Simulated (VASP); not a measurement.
# ZrB (P6_3/mmc) in VASP: further runs

Runs on ZrB. Level: r2SCAN. Tasks: single point.

Everything below comes from runs of VASP 6.6.1. Logs are shortened: lines on timing, memory, paths and dates and some standing lists are left out, and cuts for length are marked.

**1. The cell of the first run**

It takes space group P6_3/mmc (No. 194, hexagonal). The conventional cell has a = 3.594 Å, b = 3.594 Å, c = 5.288 Å, α = 90.00°, β = 90.00°, γ = 120.00°. Zr (site symmetry -6m2) has 6 B at 2.46 Å within 3.2 Å. Within 3.2 Å of B (site symmetry -3m) lie 6 Zr at 2.46 Å and 2 B at 2.64 Å.

**2. Single point, r2SCAN**

File POSCAR:

```
ZrB
1.0
    3.5940596110      0.0000000000      0.0000000000
   -1.7970298055      3.1125469259      0.0000000000
    0.0000000000      0.0000000000      5.2878971166
Zr B
2 2
Direct
    0.0000000000      0.0000000000      0.0000000000
    0.3333333333      0.6666666667      0.5000000000
    0.6666666667      0.3333333333      0.2500000000
    0.6666666667      0.3333333333      0.7500000000
```

File INCAR.step1:

```
SYSTEM = ZrB
PREC = Accurate
ENCUT = 520
ISMEAR = 0
SIGMA = 0.1
LREAL = .FALSE.
LASPH = .TRUE.
NELM = 100
NBANDS = 23
GGA = PE
ALGO = Normal
EDIFF = 1E-4
LWAVE = .TRUE.
LCHARG = .FALSE.
```

File INCAR.step2:

```
SYSTEM = ZrB
PREC = Accurate
ENCUT = 520
EDIFF = 1E-6
ISMEAR = 0
SIGMA = 0.1
LREAL = .FALSE.
LASPH = .TRUE.
NELM = 100
ALGO = Normal
ISIF = 2
LWAVE = .FALSE.
LCHARG = .FALSE.
METAGGA = R2SCAN
LMIXTAU = .TRUE.
NBANDS = 23
ISTART = 1
```

File KPOINTS:

```
regular mesh
0
G
  12 12 6
  0 0 0
```

Potentials or basis: VASP PAW PBE potentials, release 64 (Zr_sv, B).

Started as:

```bash
$ cat potpaw_PBE.64/Zr_sv/POTCAR potpaw_PBE.64/B/POTCAR > POTCAR
$ cp INCAR.step1 INCAR
$ mpirun -np 1 vasp_std > vasp.out
$ cp INCAR.step2 INCAR
$ mpirun -np 1 vasp_std > vasp.out
```

OUTCAR:

```text
SYSTEM = ZrB
   PREC = Accurate
   ENCUT = 520
   EDIFF = 1E-6
   ISMEAR = 0
   LREAL = .FALSE.
   LASPH = .TRUE.
   NELM = 100
   ISIF = 2
   METAGGA = R2SCAN
   ISTART = 1

 ion  position               nearest neighbor table
   1  0.000  0.000  0.000-   3 2.46   4 2.46   3 2.46   4 2.46   3 2.46   4 2.46   2 3.36   2 3.36
                             2 3.36   2 3.36   2 3.36   2 3.36
   2  0.333  0.667  0.500-   3 2.46   4 2.46   3 2.46   4 2.46   3 2.46   4 2.46   1 3.36   1 3.36
                             1 3.36   1 3.36   1 3.36   1 3.36
   3  0.667  0.333  0.250-   2 2.46   1 2.46   2 2.46   1 2.46   1 2.46   2 2.46
   4  0.667  0.333  0.750-   2 2.46   1 2.46   2 2.46   1 2.46   1 2.46   2 2.46

  LATTYP: Found a hexagonal cell.
 ALAT       =     3.5940596110
 C/A-ratio  =     1.4712880945

  Lattice vectors:

 A1 = (   3.5940596110,   0.0000000000,   0.0000000000)
 A2 = (  -1.7970298055,   3.1125469259,   0.0000000000)
 A3 = (   0.0000000000,   0.0000000000,   5.2878971166)

Analysis of symmetry for initial positions (statically):
=====================================================================
 Subroutine PRICEL returns:
 Original cell was already a primitive cell.

 Routine SETGRP: Setting up the symmetry group for a
 hexagonal supercell.

 Subroutine GETGRP returns: Found 24 space group operations
 (whereof 12 operations were pure point group operations)
 out of a pool of 24 trial point group operations.

The static configuration has the point symmetry D_3h.
 The point group associated with its full space group is D_6h.

Analysis of symmetry for dynamics (positions and initial velocities):
=====================================================================
 Subroutine PRICEL returns:
 Original cell was already a primitive cell.

 Routine SETGRP: Setting up the symmetry group for a
 hexagonal supercell.

 Subroutine GETGRP returns: Found 24 space group operations
 (whereof 12 operations were pure point group operations)
 out of a pool of 24 trial point group operations.

The dynamic configuration has the point symmetry D_3h.
 The point group associated with its full space group is D_6h.

 Subroutine INISYM returns: Found 24 space group operations
 (whereof 12 operations are pure point group operations),
 and found     1 'primitive' translations

----------------------------------------------------------------------------------------

                                     Primitive cell

  volume of cell :      59.1540

  direct lattice vectors                    reciprocal lattice vectors
     3.594059611  0.000000000  0.000000000     0.278236899  0.160640148  0.000000000
    -1.797029806  3.112546926  0.000000000     0.000000000  0.321280297  0.000000000
     0.000000000  0.000000000  5.287897117     0.000000000  0.000000000  0.189111092

  length of vectors
     3.594059611  3.594059611  5.287897117     0.321280297  0.321280297  0.189111092

  position of ions in fractional coordinates (direct lattice)
     0.000000000  0.000000000  0.000000000
     0.333333333  0.666666667  0.500000000
     0.666666667  0.333333333  0.250000000
     0.666666667  0.333333333  0.750000000

  ion indices of the primitive-cell ions
   primitive index   ion index
                 1           1
                 2           2
                 3           3
                 4           4

----------------------------------------------------------------------------------------

 KPOINTS: regular mesh

Automatic generation of k-mesh.
 Grid dimensions read from file:
 generate k-points for:   12   12    6

 Generating k-lattice:

  Cartesian coordinates                     Fractional coordinates (reciprocal lattice)
     0.023186408  0.013386679  0.000000000     0.083333333 -0.000000000  0.000000000
     0.000000000  0.026773358  0.000000000     0.000000000  0.083333333  0.000000000
     0.000000000  0.000000000  0.031518515     0.000000000  0.000000000  0.166666667

  Length of vectors
     0.026773358  0.026773358  0.031518515

  Shift w.r.t. Gamma in fractional coordinates (k-lattice)
     0.000000000  0.000000000  0.000000000

 Subroutine IBZKPT returns following result:
 ===========================================

 Found     76 irreducible k-points:

 Following reciprocal coordinates:
            Coordinates               Weight
  0.000000  0.000000  0.000000      1.000000
  0.083333  0.000000  0.000000      6.000000
  0.166667  0.000000  0.000000      6.000000
  0.250000  0.000000  0.000000      6.000000
  0.333333  0.000000  0.000000      6.000000
  0.416667  0.000000  0.000000      6.000000
[... 16 lines left out ...]
  0.250000  0.000000  0.166667     12.000000
  0.333333  0.000000  0.166667     12.000000
 [... further k-points ...]
   k-points           NKPTS =     76   k-points in BZ     NKDIM =     76   number of bands    NBANDS=     23
   number of dos      NEDOS =    301   number of ions     NIONS =      4
   total plane-waves  NPLWV =  31360
   dimension x,y,z NGX =    28 NGY =   28 NGZ =   40
   dimension x,y,z NGXF=    56 NGYF=   56 NGZF=   80
   ions per type =               2   2
   NGX,Y,Z   is equivalent  to a cutoff of  12.95, 12.95, 12.58 a.u.
   NGXF,Y,Z  is equivalent  to a cutoff of  25.90, 25.90, 25.15 a.u.
 SYSTEM =  ZrB
   PREC   = accura    normal or accurate (medium, high low for compatibility)
   ISTART =      1    job   : 0-new  1-cont  2-samecut
   ICHARG =      0    charge: 1-file 2-atom 10-const
   ISPIN  =      1    spin polarized calculation?
   LNONCOLLINEAR =      F non collinear calculations
   LSORBIT =      F    spin-orbit coupling
   LASPH  =      T    aspherical Exc in radial PAW
   ENCUT  =  520.0 eV  38.22 Ry    6.18 a.u.   6.68  6.68  9.83*2*pi/ulx,y,z
   NELM   =    100;   NELMIN=  2; NELMDL=  0     # of ELM steps
   EDIFF  = 0.1E-05   stopping-criterion for ELM
   LREAL  =      F    real-space projection
   EDIFFG = 0.1E-04   stopping-criterion for IOM
   NSW    =      0    number of steps for IOM
   IBRION =     -1    ionic relax: 0-MD 1-quasi-New 2-CG
   NFREE  =      0    steps in history (QN), initial steepest desc. (CG)
   ISIF   =      2    stress and relaxation
   ISYM   =      2    0-nonsym 1-usesym 2-fastsym
   POTIM  = 0.5000    time-step for ionic-motion
   TEBEG  =    0.0;   TEEND  =   0.0 temperature during run
   PSTRESS=    0.0 pullay stress
   NELECT =      30.0000    total number of electrons
   NUPDOWN=      -1.0000    fix difference up-down
   EMIN   =  10.00;   EMAX   =-10.00  energy-range for DOS
   EFERMI =   0.00;   METHOD = LEGACY
   ISMEAR =     0;   SIGMA  =   0.10  broadening in eV -4-tet -1-fermi 0-gaus
   EFERMI_NEDOS =   21; number of points for ismear=-14 and -15
   IALGO  =     38    algorithm
   IMIX   =      4    mixing-type and parameters
     AMIX     =   0.40;   BMIX     =  1.00
     AMIX_MAG =   1.60;   BMIX_MAG =  1.00
  volume/ion in A,a.u.               =      14.79        99.80
  Fermi-wavevector in a.u.,A,eV,Ry     =   1.305531  2.467096 23.189922  1.704411
  Thomas-Fermi vector in A             =   2.436394
   LORBIT       =      0    0 simple, 1 ext, 2 COOP (PROOUT), +10 PAW based schemes
   METAGGA = R2SCAN    functional components
   LHFCALC =     F    Hartree Fock is set to
   AEXX    =    0.0000 exact exchange contribution
   IVDW    =     0    specifies the selected vdW correction
   LEPSILON=     F    determine dielectric tensor
   LRPA    =     F    only Hartree local field effects (RPA)
 non-spin polarized calculation
 Gauss-broadening in eV      SIGMA  =   0.10
  energy-cutoff  :      520.00
  volume of cell :       59.15
 maximum number of plane-waves:      1628
 NGX is ok and might be reduce to    28

 number of electron      30.0000000 magnetization

 Free energy of the ion-electron system (eV)
  ---------------------------------------------------
  ext. energy  EPLUGINS =         0.00000000
  ---------------------------------------------------
  free energy    TOTEN  =       -62.09140805 eV

  energy without entropy =      -62.08131771  energy(sigma->0) =      -62.08636288

 E-fermi :   7.5429     XC(G=0): -12.2815

 val. band max:        7.5426857667   @ k =   0.1667   0.1667   0.5000
 cond. band min:       7.5450117032   @ k =   0.3333   0.1667   0.5000
 fundamental gap:      0.0023259365
 Fermi energy:         7.5429470269

 k-point     1 :       0.0000    0.0000    0.0000
  band No.  band energies     occupation
      1     -41.7450      2.00000
      2     -41.6545      2.00000
      3     -19.4056      2.00000
      4     -19.0158      2.00000
      5     -19.0158      2.00000
      6     -18.9158      2.00000
[... 15 lines left out ...]
     22      14.1098      0.00000
     23      14.9271      0.00000

 k-point     2 :       0.0833    0.0000    0.0000
  band No.  band energies     occupation
      1     -41.7418      2.00000
      2     -41.6540      2.00000
      3     -19.3922      2.00000
      4     -19.0393      2.00000
      5     -19.0264      2.00000
      6     -18.9370      2.00000
[... 15 lines left out ...]
     22      14.2949      0.00000
     23      15.2103      0.00000

 k-point     3 :       0.1667    0.0000    0.0000
  band No.  band energies     occupation
      1     -41.7329      2.00000
      2     -41.6530      2.00000
      3     -19.3539      2.00000
      4     -19.1036      2.00000
      5     -19.0528      2.00000
      6     -18.9936      2.00000
[... 15 lines left out ...]
     22      14.8354      0.00000
     23      15.5062      0.00000
[... 495 lines left out ...]
 k-point    23 :       0.2500    0.0000    0.1667
  band No.  band energies     occupation
      1     -41.7155      2.00000
      2     -41.6569      2.00000
      3     -19.3042      2.00000
      4     -19.1513      2.00000
      5     -19.0872      2.00000
      6     -19.0747      2.00000
[... 15 lines left out ...]
     22      14.7337      0.00000
     23      14.8497      0.00000

 k-point    24 :       0.3333    0.0000    0.1667
  band No.  band energies     occupation
      1     -41.7021      2.00000
      2     -41.6567      2.00000
      3     -19.3264      2.00000
      4     -19.1938      2.00000
      5     -19.1252      2.00000
      6     -19.1037      2.00000
[... 15 lines left out ...]
     22      14.2823      0.00000
     23      14.6368      0.00000

 [... further k-points ...]

------------------------ aborting loop because EDIFF is reached ----------------------------------------

  FORCE on cell =-STRESS in cart. coord.  units (eV):
  Direction    XX          YY          ZZ          XY          YZ          ZX
  --------------------------------------------------------------------------------------
  -------------------------------------------------------------------------------------
  Total        0.0288020      0.0288020      0.0064900      0.0000000      0.0000000      0.0000000
  in kB        0.7800978      0.7800978      0.1757807      0.0000000      0.0000000      0.0000000
  external PRESSURE =       0.5786588 kB  Pullay stress =       0.0000000 kB

 VOLUME and BASIS-vectors are now :
 -----------------------------------------------------------------------------
  energy-cutoff  :      520.00
  volume of cell :       59.15
      direct lattice vectors                 reciprocal lattice vectors
     3.594059611  0.000000000  0.000000000     0.278236899  0.160640148  0.000000000
    -1.797029806  3.112546926  0.000000000     0.000000000  0.321280297  0.000000000
     0.000000000  0.000000000  5.287897117     0.000000000  0.000000000  0.189111092

 POSITION                                       TOTAL-FORCE (eV/Angst)
 -----------------------------------------------------------------------------------
      0.00000      0.00000      0.00000         0.000000      0.000000      0.000000
     -0.00000      2.07503      2.64395         0.000000      0.000000      0.000000
      1.79703      1.03752      1.32197         0.000000      0.000000     -0.000000
      1.79703      1.03752      3.96592         0.000000      0.000000      0.000000
 -----------------------------------------------------------------------------------
    total drift:                                0.000000     -0.000000     -0.000000

  FREE ENERGIE OF THE ION-ELECTRON SYSTEM (eV)
  ---------------------------------------------------
  free  energy   TOTEN  =       -62.0914080494 eV

  energy  without entropy=      -62.0813177121  energy(sigma->0) =      -62.08636288
```

Wall time 2.8 min (1 thread of Intel Xeon 6975P-C (Granite Rapids), shared host); peak memory 0.24 GiB.

What came out:

| Property | Result |
| --- | --- |
| Free energy | -62.0914 eV |
| Pressure | 0.1 GPa |
| Band gap on the k mesh | zero (bands 15 and 16 overlap by 1.51 eV) |

Levels at points of the mesh, in eV from the Fermi level:
```tsv
k point	band 11	band 12	band 13	band 14	band 15	band 16	band 17	band 18	band 19	band 20
(0.00, 0.00, 0.00)	-3.85	-1.23	-1.23	1.07	1.07	2.16	2.16	2.21	2.21	2.31
(0.50, 0.00, 0.00)	-3.84	-1.96	-1.44	-0.91	-0.45	1.05	4.88	4.99	5.09	5.28
(0.00, 0.00, 0.50)	-0.84	-0.84	-0.84	-0.84	-0.27	-0.27	4.16	4.16	4.16	4.16
(0.50, 0.00, 0.50)	-1.94	-1.94	-0.69	-0.69	-0.33	-0.33	3.44	3.44	4.48	4.48
```

Caveat: the PAW data sets were made with another functional, which shifts forces and pressure a little.

(Part 1 of 2 ends here.)

The gap in the log of VASP goes by the Fermi energy; the results here count the filled bands.